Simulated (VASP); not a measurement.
HfTe5Mo:

```
CELL_PARAMETERS angstrom
5.87582 0.00000 0.00000
-2.93791 5.08861 0.00000
0.00000 0.00000 6.83613
ATOMIC_POSITIONS crystal
Hf 0.00000 0.00000 0.00000
Te 0.33333 0.66667 0.00000
Te 0.66667 0.33333 0.00000
Te 0.50000 0.00000 0.50000
Te 0.00000 0.50000 0.50000
Te 0.50000 0.50000 0.50000
Mo 0.00000 0.00000 0.50000
```

The cell was generated, and may not be a known phase.

```yaml
Program: VASP 6.6.1
Task: relaxation of cell and atoms
Functional: PBE
Potentials_or_basis: VASP PAW PBE potentials, release 64 (Hf_pv, Te, Mo_sv)
Cutoff: 500 eV
k_mesh: 3 × 3 × 3
Occupations: gaussian, width 0.2 eV
Spin: no spin polarisation
```

At the start: pressure -3.0 GPa; volume 29.20 Å³/atom.

How do energy, volume and symmetry change on relaxing?

Over 17 steps the energy falls by 110.1 meV/atom and the volume is 25.71 Å³/atom (-11.9 %); space group P6/mmm (No. 191, to 0.1 Å) before and after.

The path:
| step | energy change (eV) | largest force (eV/Å) | pressure (GPa) | volume (Å³) |
| --- | --- | --- | --- | --- |
| 1 | 0.0000 | 0.0000 | -2.97 | 204.40 |
| 2 | -0.1072 | 0.0000 | 1.39 | 188.78 |
| 3 | -0.1197 | 0.0000 | 0.20 | 192.37 |
| 4 | -0.2265 | 0.0000 | 0.32 | 188.70 |
| 5 | -0.3458 | 0.0000 | 0.86 | 183.17 |
| 6 | -0.3169 | 0.0000 | 4.39 | 171.57 |
| 7 | -0.3619 | 0.0000 | 4.23 | 171.61 |
| 8 | -0.5177 | 0.0000 | 3.81 | 171.61 |
| 9 | -0.6534 | 0.0000 | 4.28 | 171.14 |
| 10 | -0.6637 | 0.0000 | 3.95 | 171.30 |
| 11 | -0.6636 | 0.0000 | 4.04 | 171.25 |
| 12 | -0.7175 | 0.0000 | 2.71 | 173.83 |
| 13 | -0.7583 | 0.0000 | -0.69 | 181.60 |
| 14 | -0.7636 | 0.0000 | 0.07 | 179.68 |
| 15 | -0.7636 | 0.0000 | 0.14 | 179.51 |
| 16 | -0.7661 | 0.0000 | 0.12 | 179.63 |
| 17 | -0.7704 | 0.0000 | 0.05 | 179.98 |

Final structure:
```cif
data_structure
_symmetry_space_group_name_H-M 'P 1'
_symmetry_Int_Tables_number 1
_cell_length_a 6.2290
_cell_length_b 6.2290
_cell_length_c 5.3563
_cell_angle_alpha 90.000
_cell_angle_beta 90.000
_cell_angle_gamma 120.000
_cell_volume 179.98
loop_
_atom_site_label
_atom_site_type_symbol
_atom_site_fract_x
_atom_site_fract_y
_atom_site_fract_z
_atom_site_occupancy
Hf1 Hf 0.00000 0.00000 0.00000 1
Te1 Te 0.33333 0.66667 0.00000 1
Te2 Te 0.66667 0.33333 0.00000 1
Te3 Te 0.50000 0.00000 0.50000 1
Te4 Te 0.00000 0.50000 0.50000 1
Te5 Te 0.50000 0.50000 0.50000 1
Mo1 Mo 0.00000 0.00000 0.50000 1
```

Caveat: the k points lie up to 0.39 Å⁻¹ apart in the final cell; a cell axis changed by over 15 % at a fixed basis, so the end point is rough.

The PBE cell relaxation behind this (7 atoms in its input) took 18 min of wall time on one MPI rank of AMD EPYC 7R43 (Zen 3). The command was `mpirun -np 1 vasp_std > vasp.out`. The host was shared with other jobs.
